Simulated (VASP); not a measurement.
# Ir (Fm-3m) in VASP: a series of runs

Ir is run at these levels: PBEsol; tasks: single point.

Everything below comes from runs of VASP 6.6.1. Logs are shortened: lines on timing, memory, paths and dates and some standing lists are left out, and cuts for length are marked.

**1. The cell of the first run**

It takes space group Fm-3m (No. 225, cubic). Conventional cell: a = 3.831 Å, b = 3.831 Å, c = 3.831 Å, α = 90.00°, β = 90.00°, γ = 90.00°. Ir (site symmetry m-3m) has 12 Ir at 2.71 Å within 3.6 Å.

**2. Single point, PBEsol**

INCAR

```
SYSTEM = Ir
ALGO = Normal
EDIFF = 1E-6
ENCUT = 520
GGA = PS
ISIF = 2
ISMEAR = -1
LASPH = .TRUE.
LCHARG = .FALSE.
LREAL = .FALSE.
LWAVE = .FALSE.
NBANDS = 10
NELM = 100
PREC = Accurate
SIGMA = 0.05
```

KPOINTS

```
k-points
0
G
  9 9 9
  0 0 0
```

POSCAR

```
Ir
1.0
    0.0000000000      1.9156000000      1.9156000000
    1.9156000000      0.0000000000      1.9156000000
    1.9156000000      1.9156000000      0.0000000000
Ir
1
Direct
    0.0000000000      0.0000000000      0.0000000000
```

Potentials or basis: VASP PAW PBE potentials, release 64 (Ir).

Command:

```sh
cat potpaw_PBE.64/Ir/POTCAR > POTCAR
mpirun -np 1 vasp_std > vasp.out
```

OUTCAR:

```text
SYSTEM = Ir
   EDIFF = 1E-6
   ENCUT = 520
   GGA = PS
   ISIF = 2
   ISMEAR = -1
   LASPH = .TRUE.
   LREAL = .FALSE.
   NELM = 100
   PREC = Accurate

 ion  position               nearest neighbor table
   1  0.000  0.000  0.000-

  LATTYP: Found a face centered cubic cell.
 ALAT       =     3.8312000000

  Lattice vectors:

 A1 = (   0.0000000000,   1.9156000000,   1.9156000000)
 A2 = (   1.9156000000,   0.0000000000,   1.9156000000)
 A3 = (   1.9156000000,   1.9156000000,   0.0000000000)

Analysis of symmetry for initial positions (statically):
=====================================================================
 Subroutine PRICEL returns:
 Original cell was already a primitive cell.

 Routine SETGRP: Setting up the symmetry group for a
 face centered cubic supercell.

 Subroutine GETGRP returns: Found 48 space group operations
 (whereof 48 operations were pure point group operations)
 out of a pool of 48 trial point group operations.

The static configuration has the point symmetry O_h .

Analysis of symmetry for dynamics (positions and initial velocities):
=====================================================================
 Subroutine PRICEL returns:
 Original cell was already a primitive cell.

 Routine SETGRP: Setting up the symmetry group for a
 face centered cubic supercell.

 Subroutine GETGRP returns: Found 48 space group operations
 (whereof 48 operations were pure point group operations)
 out of a pool of 48 trial point group operations.

The dynamic configuration has the point symmetry O_h .

 Subroutine INISYM returns: Found 48 space group operations
 (whereof 48 operations are pure point group operations),
 and found     1 'primitive' translations

----------------------------------------------------------------------------------------

                                     Primitive cell

  volume of cell :      14.0587

  direct lattice vectors                    reciprocal lattice vectors
     0.000000000  1.915600000  1.915600000    -0.261014826  0.261014826  0.261014826
     1.915600000  0.000000000  1.915600000     0.261014826 -0.261014826  0.261014826
     1.915600000  1.915600000  0.000000000     0.261014826  0.261014826 -0.261014826

  length of vectors
     2.709067500  2.709067500  2.709067500     0.452090940  0.452090940  0.452090940

  position of ions in fractional coordinates (direct lattice)
     0.000000000  0.000000000  0.000000000

  ion indices of the primitive-cell ions
   primitive index   ion index
                 1           1

----------------------------------------------------------------------------------------

 KPOINTS: k-points

Automatic generation of k-mesh.
 Grid dimensions read from file:
 generate k-points for:    9    9    9

 Generating k-lattice:

  Cartesian coordinates                     Fractional coordinates (reciprocal lattice)
    -0.029001647  0.029001647  0.029001647     0.111111111  0.000000000  0.000000000
     0.029001647 -0.029001647  0.029001647     0.000000000  0.111111111  0.000000000
     0.029001647  0.029001647 -0.029001647     0.000000000  0.000000000  0.111111111

  Length of vectors
     0.050232327  0.050232327  0.050232327

  Shift w.r.t. Gamma in fractional coordinates (k-lattice)
     0.000000000  0.000000000  0.000000000

 Subroutine IBZKPT returns following result:
 ===========================================

 Found     35 irreducible k-points:

 Following reciprocal coordinates:
            Coordinates               Weight
  0.000000  0.000000  0.000000      1.000000
  0.111111  0.000000  0.000000      8.000000
  0.222222  0.000000  0.000000      8.000000
  0.333333  0.000000  0.000000      8.000000
  0.444444  0.000000  0.000000      8.000000
  0.111111  0.111111  0.000000      6.000000
[... 16 lines left out ...]
 -0.333333  0.333333  0.000000     12.000000
  0.444444  0.444444  0.000000      6.000000
 [... further k-points ...]
   k-points           NKPTS =     35   k-points in BZ     NKDIM =     35   number of bands    NBANDS=     10
   number of dos      NEDOS =    301   number of ions     NIONS =      1
   total plane-waves  NPLWV =   8000
   dimension x,y,z NGX =    20 NGY =   20 NGZ =   20
   dimension x,y,z NGXF=    40 NGYF=   40 NGZF=   40
   ions per type =               1
   NGX,Y,Z   is equivalent  to a cutoff of  12.27, 12.27, 12.27 a.u.
   NGXF,Y,Z  is equivalent  to a cutoff of  24.55, 24.55, 24.55 a.u.
 SYSTEM =  Ir
   PREC   = accura    normal or accurate (medium, high low for compatibility)
   ISTART =      0    job   : 0-new  1-cont  2-samecut
   ICHARG =      2    charge: 1-file 2-atom 10-const
   ISPIN  =      1    spin polarized calculation?
   LNONCOLLINEAR =      F non collinear calculations
   LSORBIT =      F    spin-orbit coupling
   LASPH  =      T    aspherical Exc in radial PAW
   ENCUT  =  520.0 eV  38.22 Ry    6.18 a.u.   5.04  5.04  5.04*2*pi/ulx,y,z
   NELM   =    100;   NELMIN=  2; NELMDL= -5     # of ELM steps
   EDIFF  = 0.1E-05   stopping-criterion for ELM
   LREAL  =      F    real-space projection
   EDIFFG = 0.1E-04   stopping-criterion for IOM
   NSW    =      0    number of steps for IOM
   IBRION =     -1    ionic relax: 0-MD 1-quasi-New 2-CG
   NFREE  =      0    steps in history (QN), initial steepest desc. (CG)
   ISIF   =      2    stress and relaxation
   ISYM   =      2    0-nonsym 1-usesym 2-fastsym
   POTIM  = 0.5000    time-step for ionic-motion
   TEBEG  =    0.0;   TEEND  =   0.0 temperature during run
   PSTRESS=    0.0 pullay stress
   NELECT =       9.0000    total number of electrons
   NUPDOWN=      -1.0000    fix difference up-down
   EMIN   =  10.00;   EMAX   =-10.00  energy-range for DOS
   EFERMI =   0.00;   METHOD = LEGACY
   ISMEAR =    -1;   SIGMA  =   0.05  broadening in eV -4-tet -1-fermi 0-gaus
   EFERMI_NEDOS =   21; number of points for ismear=-14 and -15
   IALGO  =     38    algorithm
   IMIX   =      4    mixing-type and parameters
     AMIX     =   0.40;   BMIX     =  1.00
     AMIX_MAG =   1.60;   BMIX_MAG =  1.00
  volume/ion in A,a.u.               =      14.06        94.87
  Fermi-wavevector in a.u.,A,eV,Ry     =   1.410937  2.666284 27.085691  1.990742
  Thomas-Fermi vector in A             =   2.532839
   LORBIT       =      0    0 simple, 1 ext, 2 COOP (PROOUT), +10 PAW based schemes
   GGA     = PS    functional components
   LHFCALC =     F    Hartree Fock is set to
   AEXX    =    0.0000 exact exchange contribution
   IVDW    =     0    specifies the selected vdW correction
   LEPSILON=     F    determine dielectric tensor
   LRPA    =     F    only Hartree local field effects (RPA)
 non-spin polarized calculation
  energy-cutoff  :      520.00
  volume of cell :       14.06
 maximum number of plane-waves:       385
   NGX =  9   NGY =  9   NGZ =  9

 number of electron       9.0000000 magnetization

 Free energy of the ion-electron system (eV)
  ---------------------------------------------------
  ext. energy  EPLUGINS =         0.00000000
  ---------------------------------------------------
  free energy    TOTEN  =        -9.84474365 eV

  energy without entropy =       -9.84084402  energy(sigma->0) =       -9.84279384

 E-fermi :  10.2645     XC(G=0): -14.1397

 val. band max:       10.1245300529   @ k =   0.3333   0.0000   0.0000
 cond. band min:      10.3098659429   @ k =  -0.4444   0.4444   0.1111
 fundamental gap:      0.1853358900
 Fermi energy:        10.2645496853

 k-point     1 :       0.0000    0.0000    0.0000
  band No.  band energies     occupation
      1      -0.9030      2.00000
      2       6.4150      2.00000
      3       6.4150      2.00000
      4       6.4150      2.00000
      5       9.1456      2.00000
      6       9.1456      2.00000
      7      24.6733      0.00000
      8      30.2675      0.00000
      9      30.2675      0.00000
     10      30.2675      0.00000

 k-point     2 :       0.1111    0.0000    0.0000
  band No.  band energies     occupation
      1      -0.3628      2.00000
      2       6.1470      2.00000
      3       6.6349      2.00000
      4       6.6349      2.00000
      5       9.0184      2.00000
      6       9.0184      2.00000
      7      25.5776      0.00000
      8      28.0488      0.00000
      9      31.1618      0.00000
     10      31.1618      0.00000

 k-point     3 :       0.2222    0.0000    0.0000
  band No.  band energies     occupation
      1       0.9761      2.00000
      2       5.8315      2.00000
      3       6.8879      2.00000
      4       6.8879      2.00000
      5       9.1471      2.00000
      6       9.1471      2.00000
      7      24.8943      0.00000
      8      27.1752      0.00000
      9      33.4875      0.00000
     10      33.4875      0.00000

 k-point     4 :       0.3333    0.0000    0.0000
  band No.  band energies     occupation
      1       2.0065      2.00000
      2       6.6368      2.00000
      3       6.6368      2.00000
      4       6.7814      2.00000
      5      10.1245      1.88539
      6      10.1245      1.88539
      7      21.6382      0.00000
      8      25.8703      0.00000
      9      33.0048      0.00000
     10      33.0048      0.00000

 k-point     5 :       0.4444    0.0000    0.0000
  band No.  band energies     occupation
      1       2.1533      2.00000
      2       6.3506      2.00000
      3       6.3506      2.00000
      4       9.0060      2.00000
      5      11.1088      0.00000
      6      11.1088      0.00000
      7      18.3031      0.00000
      8      24.3763      0.00000
      9      30.5235      0.00000
     10      30.5235      0.00000

 k-point     6 :       0.1111    0.1111    0.0000
  band No.  band energies     occupation
      1      -0.1794      2.00000
      2       5.8797      2.00000
      3       6.8312      2.00000
      4       6.8312      2.00000
      5       8.5269      2.00000
      6       9.3612      2.00000
      7      25.9221      0.00000
      8      28.8252      0.00000
      9      30.4793      0.00000
     10      30.4793      0.00000
[... 183 lines left out ...]
 k-point    21 :       0.4444    0.3333    0.0000
  band No.  band energies     occupation
      1       2.8654      2.00000
      2       3.5002      2.00000
      3       8.2674      2.00000
      4       9.8945      1.99878
      5      11.4255      0.00000
      6      12.3625      0.00000
      7      21.6361      0.00000
      8      24.4656      0.00000
      9      25.0199      0.00000
     10      31.6541      0.00000

 k-point    22 :      -0.4444    0.3333    0.0000
  band No.  band energies     occupation
      1       3.2038      2.00000
      2       4.1065      2.00000
      3       7.5409      2.00000
      4       9.4065      2.00000
      5      11.3073      0.00000
      6      16.2451      0.00000
      7      17.6692      0.00000
      8      23.1600      0.00000
      9      25.4410      0.00000
     10      31.4840      0.00000

 k-point    23 :      -0.3333    0.3333    0.0000
  band No.  band energies     occupation
      1       3.8143      2.00000
      2       4.9583      2.00000
      3       6.4254      2.00000
      4       8.7244      2.00000
      5      10.3666      0.22988
      6      15.3778      0.00000
      7      20.3180      0.00000
      8      21.3322      0.00000
      9      28.2252      0.00000
     10      30.0318      0.00000

 k-point    24 :       0.4444    0.4444    0.0000
  band No.  band energies     occupation
      1       2.4109      2.00000
      2       3.0026      2.00000
      3      11.1637      0.00000
      4      11.2407      0.00000
      5      11.5460      0.00000
      6      11.5460      0.00000
      7      21.9112      0.00000
      8      22.5350      0.00000
      9      22.5350      0.00000
     10      31.3708      0.00000

 [... further k-points ...]

------------------------ aborting loop because EDIFF is reached ----------------------------------------

  FORCE on cell =-STRESS in cart. coord.  units (eV):
  Direction    XX          YY          ZZ          XY          YZ          ZX
  --------------------------------------------------------------------------------------
  -------------------------------------------------------------------------------------
  Total        0.0156681      0.0156681      0.0156681      0.0000000     -0.0000000      0.0000000
  in kB        1.7855914      1.7855914      1.7855914      0.0000000     -0.0000000      0.0000000
  external PRESSURE =       1.7855914 kB  Pullay stress =       0.0000000 kB

 VOLUME and BASIS-vectors are now :
 -----------------------------------------------------------------------------
  energy-cutoff  :      520.00
  volume of cell :       14.06
      direct lattice vectors                 reciprocal lattice vectors
     0.000000000  1.915600000  1.915600000    -0.261014826  0.261014826  0.261014826
     1.915600000  0.000000000  1.915600000     0.261014826 -0.261014826  0.261014826
     1.915600000  1.915600000  0.000000000     0.261014826  0.261014826 -0.261014826

 POSITION                                       TOTAL-FORCE (eV/Angst)
 -----------------------------------------------------------------------------------
      0.00000      0.00000      0.00000         0.000000      0.000000     -0.000000
 -----------------------------------------------------------------------------------
    total drift:                                0.000000      0.000000      0.000000

  FREE ENERGIE OF THE ION-ELECTRON SYSTEM (eV)
  ---------------------------------------------------
  free  energy   TOTEN  =        -9.8447436547 eV

  energy  without entropy=       -9.8408440184  energy(sigma->0) =       -9.84279384
```

Wall time 2.9 s (1 thread of Intel Xeon 6975P-C (Granite Rapids), shared host); peak memory 0.12 GiB.

What came out:

* Free energy: -9.8447 eV
* Pressure: 0.2 GPa
* Band gap on the k mesh: zero (an odd number of electrons rules out a gap without spin polarisation)

Caveat: the PAW data sets were made with another functional, which shifts forces and pressure a little; spin-orbit coupling is left out, which moves the levels of the heavy elements.

**3. Single point, PBEsol**

This run uses another cell than the first one, of 13.86 Å³/atom.

INCAR

```
SYSTEM = Ir
  ALGO = Normal
  EDIFF = 1E-6
  ENCUT = 520
  GGA = PS
  ISIF = 2
  ISMEAR = -1
  LASPH = .TRUE.
  LCHARG = .TRUE.
  LELF = .TRUE.
  LREAL = .FALSE.
  LVHAR = .TRUE.
  LWAVE = .FALSE.
  NBANDS = 10
  NELM = 80
  PREC = Accurate
  SIGMA = 0.05
```

KPOINTS

```
k-points
0
G
  12 12 12
  0 0 0
```

POSCAR

```
Ir
1.0
    0.0000000000      1.9064297620      1.9064297620
    1.9064297620      0.0000000000      1.9064297620
    1.9064297620      1.9064297620      0.0000000000
Ir
1
Direct
    0.0000000000      0.0000000000      0.0000000000
```

Potentials or basis: VASP PAW PBE potentials, release 64 (Ir).

Command:

```sh
cat potpaw_PBE.64/Ir/POTCAR > POTCAR
mpirun -np 1 vasp_std > vasp.out
```

Run time: 5.8 s. Hardware: 1 thread of Intel Xeon 6975P-C (Granite Rapids), shared host; peak memory 0.13 GiB.

The run converged. Its results:

```
Free energy            : -9.8367 eV
Pressure               : 6.2 GPa
Band gap on the k mesh : zero (an odd number of electrons rules out a gap without spin polarisation)
```

Levels at points of the mesh, in eV from the Fermi level:
```csv
k point,band 2,band 3,band 4,band 5,band 6,band 7
"(0.00, 0.00, 0.00)",-4.07,-4.07,-4.07,-1.27,-1.27,14.24
"(0.50, 0.00, 0.00)",-4.17,-4.17,-0.91,0.90,0.90,7.40
"(0.50, 0.50, 0.00)",-7.64,0.88,1.50,1.50,1.61,10.71
```

Caveat: the cell stands under pressure; the PAW data sets were made with another functional, which shifts forces and pressure a little; spin-orbit coupling is left out, which moves the levels of the heavy elements.

(Part 1 of 2 ends here.)

The gap in the log of VASP goes by the Fermi energy; the results here count the filled bands.